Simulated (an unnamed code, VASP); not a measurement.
Pb: VASP beside the unnamed code

```
Pb
1.0
     0.00000    3.18831    5.06011
     2.23645    0.00000    5.06011
     2.23645    3.18831    0.00000
Pb
2
Direct
  0.08710 0.08710 0.91290
  0.91290 0.91290 0.08710
```

Alike in both runs: task relaxation of cell and atoms; functional PBE; k mesh 6 × 6 × 6; occupations gaussian, width 0.1 eV; no spin polarisation.

|  | VASP | unnamed code |
| --- | --- | --- |
| version | VASP 6.6.1 | unnamed code |
| potentials or method | VASP PAW PBE potentials, release 64 (Pb_d) | scalar-relativistic, plane waves, PAW |
| plane-wave cutoff (eV) | 600 | 420 |
| valence electrons in the cell | 28 | 28 |

|  | VASP | unnamed code | unnamed code less VASP |
| --- | --- | --- | --- |
| gap on the k mesh at the Fermi level, each at its own relaxed structure (eV) | none | none | - |
| relaxed volume (Å³/atom) | 34.63 | 32.86 | -1.767 |
| relaxed length of the cell vector where the two differ most in proportion (Å) | 6.513 | 7.174 | +0.6605 |

A gap of «none» marks a metal or a gap that the smearing closes. One of these differences is far larger than is usual between the two programs; its cause wasn't traced.

Spin-orbit coupling is off throughout.
